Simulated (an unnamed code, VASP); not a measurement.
## SnO: VASP beside the unnamed code

File POSCAR:

```
SnO
1.0
    3.3550050000      0.0000000000      0.0000000000
    0.0000000000      5.6741040000      0.0000000000
    0.0000000000      0.0000000000      4.2219700000
Sn O
2 2
Direct
    0.0000000000      0.2319090000      0.5131440000
    0.5000000000      0.7680910000      0.0131440000
    0.0000000000      0.8912500000      0.7368570000
    0.5000000000      0.1087500000      0.2368570000
```

INCAR.step1

```
SYSTEM = SnO
ALGO = Normal ; EDIFF = 1E-4
ENCUT = 520 ; GGA = PE
ISMEAR = 0 ; LASPH = .True.
LCHARG = .False. ; LREAL = .False.
LWAVE = .True. ; NBANDS = 28
NELM = 80 ; PREC = Accurate
SIGMA = 0.05
```

INCAR.step2

```
SYSTEM = SnO
ALGO = Normal ; EDIFF = 1E-7
ENCUT = 520 ; ISIF = 2
ISMEAR = 0 ; ISTART = 1
LASPH = .True. ; LCHARG = .True.
LELF = .True. ; LMIXTAU = .True.
LREAL = .False. ; LVHAR = .True.
LWAVE = .False. ; METAGGA = R2SCAN
NBANDS = 28 ; NELM = 80
PREC = Accurate ; SIGMA = 0.05
```

The input KPOINTS:

```
k-points
0
Gamma
  8 6 6
  0 0 0
```

Input for the unnamed code:

```yaml
crystal:
  lattice:
    - [3.355005, 0.0, 0.0]
    - [0.0, 5.674104, 0.0]
    - [0.0, 0.0, 4.22197]
  atoms:
    - { symbol: Sn, position: [0.0, 0.231909, 0.513144] }
    - { symbol: Sn, position: [0.5, 0.768091, 0.013144] }
    - { symbol: O, position: [0.0, 0.89125, 0.736857] }
    - { symbol: O, position: [0.5, 0.10875, 0.236857] }
basis:
  ecutwfc: 500
kpoints:
  mp_grid: { grid: [8, 6, 6] }
hamiltonian:
  xc: r2scan
scf:
  occupations: { method: gaussian, width: 0.05 }
output:
  forces: true
  stress: true
  eigenvalues: true
  write_density: true
  write_potential: true
  elf: true
  volumetric_format: npy
```

Alike in both runs: task single point; functional r2SCAN; k mesh 8 × 6 × 6; occupations gaussian, width 0.05 eV; no spin polarisation.

|  | VASP | unnamed code |
| --- | --- | --- |
| version | VASP 6.6.1 | unnamed code |
| potentials or method | VASP PAW PBE potentials, release 64 (Sn_d, O) | scalar-relativistic, plane waves, PAW |
| plane-wave cutoff (eV) | 520 | 500 |
| valence electrons in the cell | 40 | 40 |

The unnamed code gave:

- gap on the k mesh at the Fermi level (eV): 1.71
- least direct gap on the mesh (eV): 2.36
- pressure (GPa): -3.1
- traceless stress, the component that is largest in VASP (GPa): -0.94
- rms of the force components (eV/Å): 0.283

**Question.** Estimate VASP's values.

**Answer.** gap on the k mesh at the Fermi level (eV): 1.70; least direct gap on the mesh (eV): 2.34; pressure (GPa): -2.6; traceless stress, the component that is largest in VASP (GPa): -0.86; rms of the force components (eV/Å): 0.231.

VASP's potentials were made for PBE, not for r2SCAN. Atom by atom the forces differ by 0.055 eV/Å (rms over components).

Cost of the runs:

- unnamed code: 36 s of wall time on 2 threads of an Intel Xeon at 2.5 GHz (Skylake/Cascade Lake), started by `dft run input.yaml --threads 2 --pin off --max-ram 5120MiB --backend cpu --events-out ev --progress --plain --runs-dir out`.

Each run was timed once on a host shared with other jobs, which can slow it. A time includes anything else that the run computed. The unnamed code was a development build.
